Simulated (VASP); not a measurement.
# In4Sb3As (P-4m2) in VASP: further runs

In4Sb3As is run at these levels: PBE, r2SCAN; tasks: single point.

Program: VASP 6.6.1. These are calculated values, not measurements. Logs are shortened: lines on timing, memory, paths and dates and some standing lists are left out, and cuts for length are marked.

## (1) The cell of the first run

The structure is tetragonal, space group P-4m2 (No. 115). Conventional cell: a = 4.621 Å, b = 4.621 Å, c = 13.017 Å, α = 90.00°, β = 90.00°, γ = 90.00°. Within 3.6 Å of As (site symmetry -4m2) lie 4 In at 2.74 Å. Within 3.6 Å of In (site symmetry 2mm) lie 2 As at 2.74 Å and 2 Sb at 2.86 Å. Within 3.8 Å of In (site symmetry 2mm) lie 4 Sb at 2.86 Å. Sb (site symmetry 2mm) has 4 In at 2.86 Å within 3.8 Å. Within 3.8 Å of Sb (site symmetry -4m2) lie 4 In at 2.86 Å.

## (2) Single point, PBE

Contents of INCAR:

```
PREC = Accurate
ENCUT = 520
EDIFF = 1E-7
ISMEAR = -1
SIGMA = 0.02
LREAL = F
LASPH = T
NELM = 60
ALGO = Normal
ISIF = 2
LWAVE = F
LCHARG = F
GGA = PE
NBANDS = 46
```

Contents of KPOINTS:

```
regular mesh
0
Gamma
  6 6 2
```

Contents of POSCAR:

```
In4Sb3As
1.0
    4.6213560867      0.0000000000      0.0000000000
    0.0000000000      4.6213560867      0.0000000000
    0.0000000000      0.0000000000     13.0169592315
As In Sb
1 4 3
Direct
    0.0000000000      0.0000000000      0.0000000000
    0.0000000000      0.5000000000      0.8873659916
    0.5000000000      0.0000000000      0.6293168162
    0.0000000000      0.5000000000      0.3706831838
    0.5000000000      0.0000000000      0.1126340084
    0.5000000000      0.5000000000      0.7582327345
    0.0000000000      0.0000000000      0.5000000000
    0.5000000000      0.5000000000      0.2417672655
```

Potentials or basis: VASP PAW PBE potentials, release 64 (As, In_d, Sb).

The run is started by

```bash
cat potpaw_PBE.64/As/POTCAR potpaw_PBE.64/In_d/POTCAR potpaw_PBE.64/Sb/POTCAR > POTCAR
mpirun -np 1 vasp_std > vasp.out
```

OUTCAR:

```text
PREC = Accurate
   ENCUT = 520
   EDIFF = 1E-7
   ISMEAR = -1
   LREAL = F
   LASPH = T
   NELM = 60
   ISIF = 2
   GGA = PE

 ion  position               nearest neighbor table
   1  0.000  0.000  0.000-   2 2.74   5 2.74   2 2.74   5 2.74
   2  0.000  0.500  0.887-   1 2.74   1 2.74   6 2.86   6 2.86
   3  0.500  0.000  0.629-   6 2.86   6 2.86   7 2.86   7 2.86
   4  0.000  0.500  0.371-   8 2.86   8 2.86   7 2.86   7 2.86
   5  0.500  0.000  0.113-   1 2.74   1 2.74   8 2.86   8 2.86
   6  0.500  0.500  0.758-   3 2.86   3 2.86   2 2.86   2 2.86
   7  0.000  0.000  0.500-   3 2.86   4 2.86   4 2.86   3 2.86
   8  0.500  0.500  0.242-   4 2.86   4 2.86   5 2.86   5 2.86

  LATTYP: Found a simple tetragonal cell.
 ALAT       =     4.6213560867
 C/A-ratio  =     2.8166968715

  Lattice vectors:

 A1 = (   4.6213560867,   0.0000000000,   0.0000000000)
 A2 = (   0.0000000000,   4.6213560867,   0.0000000000)
 A3 = (   0.0000000000,   0.0000000000,  13.0169592315)

Analysis of symmetry for initial positions (statically):
=====================================================================
 Subroutine PRICEL returns:
 Original cell was already a primitive cell.

 Routine SETGRP: Setting up the symmetry group for a
 simple tetragonal supercell.

 Subroutine GETGRP returns: Found  8 space group operations
 (whereof  8 operations were pure point group operations)
 out of a pool of 16 trial point group operations.

The static configuration has the point symmetry D_2d.

Analysis of symmetry for dynamics (positions and initial velocities):
=====================================================================
 Subroutine PRICEL returns:
 Original cell was already a primitive cell.

 Routine SETGRP: Setting up the symmetry group for a
 simple tetragonal supercell.

 Subroutine GETGRP returns: Found  8 space group operations
 (whereof  8 operations were pure point group operations)
 out of a pool of 16 trial point group operations.

The dynamic configuration has the point symmetry D_2d.

 Subroutine INISYM returns: Found  8 space group operations
 (whereof  8 operations are pure point group operations),
 and found     1 'primitive' translations

----------------------------------------------------------------------------------------

                                     Primitive cell

  volume of cell :     278.0023

  direct lattice vectors                    reciprocal lattice vectors
     4.621356087  0.000000000  0.000000000     0.216386701  0.000000000  0.000000000
     0.000000000  4.621356087  0.000000000     0.000000000  0.216386701  0.000000000
     0.000000000  0.000000000 13.016959231     0.000000000  0.000000000  0.076822857

  length of vectors
     4.621356087  4.621356087 13.016959231     0.216386701  0.216386701  0.076822857

  position of ions in fractional coordinates (direct lattice)
     0.000000000  0.000000000  0.000000000
     0.000000000  0.500000000  0.887365992
     0.500000000  0.000000000  0.629316816
     0.000000000  0.500000000  0.370683184
     0.500000000  0.000000000  0.112634008
     0.500000000  0.500000000  0.758232734
     0.000000000  0.000000000  0.500000000
     0.500000000  0.500000000  0.241767266

  ion indices of the primitive-cell ions
   primitive index   ion index
                 1           1
                 2           2
                 3           3
                 4           4
                 5           5
                 6           6
                 7           7
                 8           8

----------------------------------------------------------------------------------------

 KPOINTS: regular mesh

Automatic generation of k-mesh.
 Grid dimensions read from file:
 generate k-points for:    6    6    2

 Generating k-lattice:

  Cartesian coordinates                     Fractional coordinates (reciprocal lattice)
     0.036064450  0.000000000  0.000000000     0.166666667  0.000000000  0.000000000
     0.000000000  0.036064450  0.000000000     0.000000000  0.166666667  0.000000000
     0.000000000  0.000000000  0.038411429     0.000000000  0.000000000  0.500000000

  Length of vectors
     0.036064450  0.036064450  0.038411429

  Shift w.r.t. Gamma in fractional coordinates (k-lattice)
     0.000000000  0.000000000  0.000000000

 Subroutine IBZKPT returns following result:
 ===========================================

 Found     20 irreducible k-points:

 Following reciprocal coordinates:
            Coordinates               Weight
  0.000000  0.000000  0.000000      1.000000
  0.166667  0.000000  0.000000      4.000000
  0.333333  0.000000  0.000000      4.000000
  0.500000  0.000000  0.000000      2.000000
  0.166667  0.166667  0.000000      4.000000
  0.333333  0.166667  0.000000      8.000000
[... 12 lines left out ...]
  0.500000  0.333333  0.500000      4.000000
  0.500000  0.500000  0.500000      1.000000
   k-points           NKPTS =     20   k-points in BZ     NKDIM =     20   number of bands    NBANDS=     46
   number of dos      NEDOS =    301   number of ions     NIONS =      8
   total plane-waves  NPLWV = 127008
   dimension x,y,z NGX =    36 NGY =   36 NGZ =   98
   dimension x,y,z NGXF=    72 NGYF=   72 NGZF=  196
   ions per type =               1   4   3
   NGX,Y,Z   is equivalent  to a cutoff of  12.95, 12.95, 12.52 a.u.
   NGXF,Y,Z  is equivalent  to a cutoff of  25.90, 25.90, 25.03 a.u.
 SYSTEM =  unknown system
   PREC   = accura    normal or accurate (medium, high low for compatibility)
   ISTART =      0    job   : 0-new  1-cont  2-samecut
   ICHARG =      2    charge: 1-file 2-atom 10-const
   ISPIN  =      1    spin polarized calculation?
   LNONCOLLINEAR =      F non collinear calculations
   LSORBIT =      F    spin-orbit coupling
   LASPH  =      T    aspherical Exc in radial PAW
   ENCUT  =  520.0 eV  38.22 Ry    6.18 a.u.   8.59  8.59 24.20*2*pi/ulx,y,z
   NELM   =     60;   NELMIN=  2; NELMDL= -5     # of ELM steps
   EDIFF  = 0.1E-06   stopping-criterion for ELM
   LREAL  =      F    real-space projection
   EDIFFG = 0.1E-05   stopping-criterion for IOM
   NSW    =      0    number of steps for IOM
   IBRION =     -1    ionic relax: 0-MD 1-quasi-New 2-CG
   NFREE  =      0    steps in history (QN), initial steepest desc. (CG)
   ISIF   =      2    stress and relaxation
   ISYM   =      2    0-nonsym 1-usesym 2-fastsym
   POTIM  = 0.5000    time-step for ionic-motion
   TEBEG  =    0.0;   TEEND  =   0.0 temperature during run
   PSTRESS=    0.0 pullay stress
   NELECT =      72.0000    total number of electrons
   NUPDOWN=      -1.0000    fix difference up-down
   EMIN   =  10.00;   EMAX   =-10.00  energy-range for DOS
   EFERMI =   0.00;   METHOD = LEGACY
   ISMEAR =    -1;   SIGMA  =   0.02  broadening in eV -4-tet -1-fermi 0-gaus
   EFERMI_NEDOS =   21; number of points for ismear=-14 and -15
   IALGO  =     38    algorithm
   IMIX   =      4    mixing-type and parameters
     AMIX     =   0.40;   BMIX     =  1.00
     AMIX_MAG =   1.60;   BMIX_MAG =  1.00
  volume/ion in A,a.u.               =      34.75       234.51
  Fermi-wavevector in a.u.,A,eV,Ry     =   1.043525  1.971976 14.815988  1.088944
  Thomas-Fermi vector in A             =   2.178238
   LORBIT       =      0    0 simple, 1 ext, 2 COOP (PROOUT), +10 PAW based schemes
   GGA     = PE    functional components
   LHFCALC =     F    Hartree Fock is set to
   AEXX    =    0.0000 exact exchange contribution
   IVDW    =     0    specifies the selected vdW correction
   LEPSILON=     F    determine dielectric tensor
   LRPA    =     F    only Hartree local field effects (RPA)
 non-spin polarized calculation
  energy-cutoff  :      520.00
  volume of cell :      278.00
 maximum number of plane-waves:      7506
 NGX is ok and might be reduce to    36
   NGX = 17   NGY = 17   NGZ = 49

 number of electron      71.9999965 magnetization

 Free energy of the ion-electron system (eV)
  ---------------------------------------------------
  ext. energy  EPLUGINS =         0.00000000
  ---------------------------------------------------
  free energy    TOTEN  =       -28.44082146 eV

  energy without entropy =      -28.43976620  energy(sigma->0) =      -28.44029383

 E-fermi :   4.3087     XC(G=0):  -8.4798

 val. band max:        4.3028065830   @ k =   0.0000   0.0000   0.0000
 cond. band min:       4.5495787489   @ k =   0.5000   0.0000   0.0000
 fundamental gap:      0.2467721659
 Fermi energy:         4.3086967170

 k-point     1 :       0.0000    0.0000    0.0000
  band No.  band energies     occupation
      1     -10.2501      2.00000
      2     -10.1907      2.00000
      3     -10.1882      2.00000
      4     -10.1730      2.00000
      5     -10.1730      2.00000
      6     -10.1542      2.00000
[... 38 lines left out ...]
     45       7.4457      0.00000
     46       7.4795      0.00000

 k-point     2 :       0.1667    0.0000    0.0000
  band No.  band energies     occupation
      1     -10.2460      2.00000
      2     -10.1939      2.00000
      3     -10.1888      2.00000
      4     -10.1736      2.00000
      5     -10.1712      2.00000
      6     -10.1499      2.00000
[... 38 lines left out ...]
     45       7.6018      0.00000
     46       8.1126      0.00000

 k-point     3 :       0.3333    0.0000    0.0000
  band No.  band energies     occupation
      1     -10.2402      2.00000
      2     -10.2057      2.00000
      3     -10.1896      2.00000
      4     -10.1774      2.00000
      5     -10.1672      2.00000
      6     -10.1462      2.00000
[... 38 lines left out ...]
     45       8.4774      0.00000
     46       8.5533      0.00000

 k-point     4 :       0.5000    0.0000    0.0000
  band No.  band energies     occupation
      1     -10.2387      2.00000
      2     -10.2118      2.00000
      3     -10.1905      2.00000
      4     -10.1816      2.00000
      5     -10.1648      2.00000
      6     -10.1484      2.00000
[... 724 lines left out ...]
     45       8.9093      0.00000
     46       9.1434      0.00000

 k-point    19 :       0.5000    0.3333    0.5000
  band No.  band energies     occupation
      1     -10.2585      2.00000
      2     -10.2267      2.00000
      3     -10.2166      2.00000
      4     -10.1981      2.00000
      5     -10.1387      2.00000
      6     -10.1355      2.00000
[... 38 lines left out ...]
     45       9.4421      0.00000
     46       9.8197      0.00000

 k-point    20 :       0.5000    0.5000    0.5000
  band No.  band energies     occupation
      1     -10.2652      2.00000
      2     -10.2328      2.00000
      3     -10.2219      2.00000
      4     -10.2036      2.00000
      5     -10.1309      2.00000
      6     -10.1308      2.00000
[... 38 lines left out ...]
     45      10.4816      0.00000
     46      10.5293      0.00000

------------------------ aborting loop because EDIFF is reached ----------------------------------------

  FORCE on cell =-STRESS in cart. coord.  units (eV):
  Direction    XX          YY          ZZ          XY          YZ          ZX
  --------------------------------------------------------------------------------------
  -------------------------------------------------------------------------------------
  Total       -0.0364842     -0.0364842     -0.0436286      0.0000000      0.0000000      0.0000000
  in kB       -0.2102652     -0.2102652     -0.2514392      0.0000000      0.0000000      0.0000000
  external PRESSURE =      -0.2239899 kB  Pullay stress =       0.0000000 kB

 VOLUME and BASIS-vectors are now :
 -----------------------------------------------------------------------------
  energy-cutoff  :      520.00
  volume of cell :      278.00
      direct lattice vectors                 reciprocal lattice vectors
     4.621356087  0.000000000  0.000000000     0.216386701  0.000000000  0.000000000
     0.000000000  4.621356087  0.000000000     0.000000000  0.216386701  0.000000000
     0.000000000  0.000000000 13.016959231     0.000000000  0.000000000  0.076822857

 POSITION                                       TOTAL-FORCE (eV/Angst)
 -----------------------------------------------------------------------------------
      0.00000      0.00000      0.00000         0.000000      0.000000     -0.000000
      0.00000      2.31068     11.55081        -0.000000      0.000000     -0.006658
      2.31068      0.00000      8.19179         0.000000      0.000000     -0.001144
      0.00000      2.31068      4.82517         0.000000      0.000000      0.001144
      2.31068      0.00000      1.46615        -0.000000      0.000000      0.006658
      2.31068      2.31068      9.86988         0.000000     -0.000000      0.000875
      0.00000      0.00000      6.50848         0.000000      0.000000     -0.000000
      2.31068      2.31068      3.14707         0.000000      0.000000     -0.000875
 -----------------------------------------------------------------------------------
    total drift:                                0.000000     -0.000000      0.000000

  FREE ENERGIE OF THE ION-ELECTRON SYSTEM (eV)
  ---------------------------------------------------
  free  energy   TOTEN  =       -28.4408214596 eV

  energy  without entropy=      -28.4397661964  energy(sigma->0) =      -28.44029383
```

Run time: 6.3 min. Hardware: 1 thread of Oxide Virtual Turin-like, shared host; peak memory 0.46 GiB.

Results:

| Quantity | Value |
| --- | --- |
| Free energy | -28.4408 eV |
| Pressure | 0.0 GPa |
| Largest force | 0.007 eV/Å |
| Band gap on the k mesh | zero (filled and empty bands touch) |

Forces on the atoms (eV/Å):
```
As   0.000  0.000  0.000
In   0.000  0.000 -0.007
In   0.000  0.000 -0.001
In   0.000  0.000  0.001
In   0.000  0.000  0.007
Sb   0.000  0.000  0.001
Sb   0.000  0.000  0.000
Sb   0.000  0.000 -0.001
```

Levels at points of the mesh, in eV from the Fermi level:
| k point | band 32 | band 33 | band 34 | band 35 | band 36 | band 37 | band 38 | band 39 | band 40 | band 41 |
| --- | --- | --- | --- | --- | --- | --- | --- | --- | --- | --- |
| (0.00, 0.00, 0.00) | -1.17 | -1.17 | -0.67 | -0.04 | -0.01 | -0.01 | 1.34 | 1.47 | 1.68 | 1.78 |
| (0.50, 0.00, 0.00) | -0.93 | -0.93 | -0.84 | -0.81 | -0.78 | 0.24 | 0.63 | 1.82 | 2.14 | 3.87 |
| (0.50, 0.50, 0.00) | -2.51 | -2.12 | -2.07 | -2.07 | -2.02 | 1.41 | 1.47 | 1.47 | 1.52 | 3.35 |
| (0.00, 0.00, 0.50) | -1.74 | -0.61 | -0.61 | -0.38 | -0.38 | 1.14 | 1.16 | 1.46 | 1.52 | 1.95 |
| (0.50, 0.00, 0.50) | -1.76 | -1.46 | -0.82 | -0.81 | -0.80 | 0.96 | 1.41 | 1.47 | 1.58 | 3.63 |
| (0.50, 0.50, 0.50) | -2.35 | -2.35 | -2.35 | -2.29 | -2.24 | 2.12 | 2.12 | 2.20 | 2.22 | 2.29 |

Caveat: semilocal functionals underestimate gaps, and a narrow one can read as zero; spin-orbit coupling is left out, which moves the levels of the heavy elements.

## (3) Single point, r2SCAN

This run uses another cell than the first one, of 33.51 Å³/atom.

Contents of POSCAR:

```
In4Sb3As
1.0
    4.5638345239      0.0000000000      0.0000000000
    0.0000000000      4.5638345239      0.0000000000
    0.0000000000      0.0000000000     12.8713213282
As In Sb
1 4 3
Direct
    0.0000000000      0.0000000000      0.0000000000
    0.0000000000      0.5000000000      0.8876518374
    0.5000000000      0.0000000000      0.6294370929
    0.0000000000      0.5000000000      0.3705629071
    0.5000000000      0.0000000000      0.1123481626
    0.5000000000      0.5000000000      0.7584818487
    0.0000000000      0.0000000000      0.5000000000
    0.5000000000      0.5000000000      0.2415181513
```

Contents of INCAR.step1:

```
PREC     = Accurate       # precision mode
ENCUT    = 520            # plane-wave cutoff, eV
ISMEAR   = -1             # smearing method
SIGMA    = 0.02           # smearing width, eV
LREAL    = F              # projectors in reciprocal space
LASPH    = T              # aspherical terms in the spheres
NELM     = 100            # most SCF steps
NBANDS   = 46             # bands
GGA      = PE             # functional
ALGO     = Normal         # electronic algorithm
EDIFF    = 1E-4           # SCF threshold, eV
LWAVE    = T              # write WAVECAR
LCHARG   = F              # write CHGCAR
```

Contents of INCAR.step2:

```
PREC     = Accurate       # precision mode
ENCUT    = 520            # plane-wave cutoff, eV
EDIFF    = 1E-6           # SCF threshold, eV
ISMEAR   = -1             # smearing method
SIGMA    = 0.02           # smearing width, eV
LREAL    = F              # projectors in reciprocal space
LASPH    = T              # aspherical terms in the spheres
NELM     = 100            # most SCF steps
ALGO     = Normal         # electronic algorithm
ISIF     = 2              # what is computed and relaxed
LWAVE    = F              # write WAVECAR
LCHARG   = T              # write CHGCAR
METAGGA  = R2SCAN         # meta-GGA
LMIXTAU  = T            
LELF     = T              # ELF
LVHAR    = T            
NBANDS   = 46             # bands
ISTART   = 1
```

KPOINTS is that of step 2.

Potentials or basis: VASP PAW PBE potentials, release 64 (As, In_d, Sb).

The run is started by

```bash
cat potpaw_PBE.64/As/POTCAR potpaw_PBE.64/In_d/POTCAR potpaw_PBE.64/Sb/POTCAR > POTCAR
cp INCAR.step1 INCAR
mpirun -np 1 vasp_std > vasp.out
cp INCAR.step2 INCAR
mpirun -np 1 vasp_std > vasp.out
```

It took 32 min on 1 thread of Oxide Virtual Turin-like, shared host; peak memory 0.47 GiB.

It converged, with:

```
Free energy            : -184.2074 eV
Pressure               : 0.0 GPa
Band gap on the k mesh : zero (filled and empty bands touch)
```

Levels at points of the mesh, in eV from the Fermi level:
```
           k point  band 32  band 33  band 34  band 35  band 36  band 37  band 38  band 39  band 40  band 41
(0.00, 0.00, 0.00)    -1.28    -1.28    -0.10    -0.05     0.00     0.00     1.56     1.67     1.93     2.01
(0.50, 0.00, 0.00)    -1.02    -1.02    -0.91    -0.88    -0.85     0.56     1.01     2.20     2.55     4.18
(0.50, 0.50, 0.00)    -2.74    -2.32    -2.28    -2.28    -2.22     1.58     1.69     1.69     1.70     3.81
(0.00, 0.00, 0.50)    -1.78    -0.68    -0.68    -0.41    -0.41     1.39     1.41     1.81     1.84     2.25
(0.50, 0.00, 0.50)    -1.89    -1.61    -0.89    -0.88    -0.87     1.27     1.79     1.86     1.99     3.90
(0.50, 0.50, 0.50)    -2.58    -2.57    -2.57    -2.50    -2.45     2.39     2.39     2.41     2.46     2.51
```

Caveat: semilocal functionals underestimate gaps, and a narrow one can read as zero; the PAW data sets were made with another functional, which shifts forces and pressure a little; spin-orbit coupling is left out, which moves the levels of the heavy elements.

The gap in the log of VASP goes by the Fermi energy; the results here count the filled bands.